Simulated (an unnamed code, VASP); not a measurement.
# One calculation of CdTe, two programs

```
Cd Te
1.0
    -0.00329    3.42542    3.39171
     3.27538    3.39497    0.02716
    -3.36722    6.85462   -3.39221
Cd Te
2 2
Cartesian
  -0.0388 6.8049 0.0295
  0.0250 0.0370 -0.1584
  -1.7047 5.0550 -1.5973
  1.5997 5.1968 1.7596
```

Change from the starting cell: cell x2, atoms moved at random (sigma 0.05 Å) and cell strained at random (1.5 %), then relaxed without symmetry.

Alike in both runs: task relaxation of cell and atoms; functional PBE; k mesh 4 × 4 × 4; occupations gaussian, width 0.1 eV; no spin polarisation.

|  | VASP | unnamed code |
| --- | --- | --- |
| version | VASP 6.6.1 | unnamed code |
| potentials or method | VASP PAW PBE potentials, release 64 (Cd, Te), cutoff 600 eV | scalar-relativistic, plane waves, PAW |
| valence electrons in the cell | 36 | 72 |

VASP gave:

- gap on the k mesh at the Fermi level, each at its own relaxed structure (eV): 0.55
- relaxed volume (Å³/atom): 36.37
- relaxed cell length with the largest relative difference (Å): 4.696

Task: Which values does the unnamed code return?

Result: gap on the k mesh at the Fermi level, each at its own relaxed structure (eV): 0.54; relaxed volume (Å³/atom): 36.35; relaxed cell length with the largest relative difference (Å): 4.704.

VASP's potentials hold 36 valence electrons a cell and the unnamed code's 72, so a difference there can come from the potentials and not from the codes.

Spin-orbit coupling is off throughout.

Time and hardware:

|  | VASP | unnamed code |
| --- | --- | --- |
| wall time | not given | 172 s |
| run on | 1 core | 1 thread |
| processor | Intel Xeon 6975P-C | Intel Xeon at 2.5 GHz (Skylake/Cascade Lake) |
| launch command | `mpirun -np 1 vasp_std > vasp.out` | `dft run input.yaml --threads 1 --pin off --max-ram 2560MiB --backend cpu --events-out ev --progress --plain --runs-dir out` |

Each time is that of a single run on a host shared with other jobs, which can slow it. The unnamed code's time covers its whole relaxation, of 4 steps. The unnamed code was a development build. These times show the scale of the cost.
